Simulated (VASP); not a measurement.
A run of VASP 6.6.1:

File INCAR:

```
ALGO = Normal ; EDIFF = 1E-7
ENCUT = 520 ; GGA = PS
ISIF = 2 ; ISMEAR = 0
LASPH = T ; LCHARG = F
LREAL = F ; LWAVE = F
NBANDS = 19 ; NELM = 80
PREC = Accurate ; SIGMA = 0.05
```

Contents of KPOINTS:

```
k-points
0
Gamma
  8 8 8
```

File POSCAR:

```
ThTe2
1.0
    0.0000000000      3.7178058940      3.7178058940
    3.7178058940      0.0000000000      3.7178058940
    3.7178058940      3.7178058940      0.0000000000
Th Te
1 2
Direct
    0.0000000000      0.0000000000      0.0000000000
    0.2500000000      0.2500000000      0.2500000000
    0.7500000000      0.7500000000      0.7500000000
```

Potentials or basis: VASP PAW PBE potentials, release 64 (Th, Te).

Run with:

```console
$ cat potpaw_PBE.64/Th/POTCAR potpaw_PBE.64/Te/POTCAR > POTCAR
$ mpirun -np 1 vasp_std > vasp.out
```

Hardware: 1 thread of Intel(R) Xeon(R) Platinum 8559C (Emerald Rapids) (shared host).

Q: Estimate the wall time of this run.

A: Wall time 59 s on 1 thread of Intel(R) Xeon(R) Platinum 8559C (Emerald Rapids), with other jobs on the host, peak memory 0.27 GiB. Counts: scf iterations 16, k points 29.
